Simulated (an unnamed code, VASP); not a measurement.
## One calculation of CsSnI3, two programs

```xyz
5
Lattice="5.9897 0.0000 0.0000 0.0000 6.2832 0.0000 0.0000 0.0000 5.9897" Properties=species:S:1:pos:R:3 pbc="T T T"
Cs    0.0000    0.0000    0.0000
Sn    2.9949    3.1416    2.9949
I     0.0000    3.1416    2.9949
I     2.9949    0.0000    2.9949
I     2.9949    3.1416    0.0000
```

Change from the starting cell: normal strain along x -0.0467, normal strain along z -0.0467.

Alike in both runs: task single point; functional PBE; k mesh 6 × 6 × 6; occupations gaussian, width 0.05 eV; no spin polarisation.

```csv
,VASP,unnamed code
version,VASP 6.6.1,unnamed code
potentials or method,"VASP PAW PBE potentials, release 64 (Cs_sv, Sn_d, I)","scalar-relativistic, plane waves, PAW"
plane-wave cutoff (eV),520,420
valence electrons in the cell,44,74
```

```csv
,VASP,unnamed code,unnamed code less VASP
gap on the k mesh at the Fermi level (eV),0.17,0.17,0.000
least direct gap on the mesh (eV),0.23,0.22,-0.007
pressure (GPa),1.9,1.9,0.00
"traceless stress, the component that is largest in VASP (GPa)",-1.37,-1.37,+0.001
```

VASP's potentials hold 44 valence electrons a cell and the unnamed code's 74, so a difference there can come from the potentials and not from the codes.

Spin-orbit coupling is off throughout.

Time and hardware:

- unnamed code: 25 s of wall time on 1 thread of an Arm Neoverse V1, started by `dft run input.yaml --threads 1 --pin off --max-ram 2048MiB --backend cpu --events-out ev --progress --plain --runs-dir out`.

Each run was timed once on a host shared with other jobs, which can slow it. A run may also have computed things that aren't shown. The unnamed code was a development build.
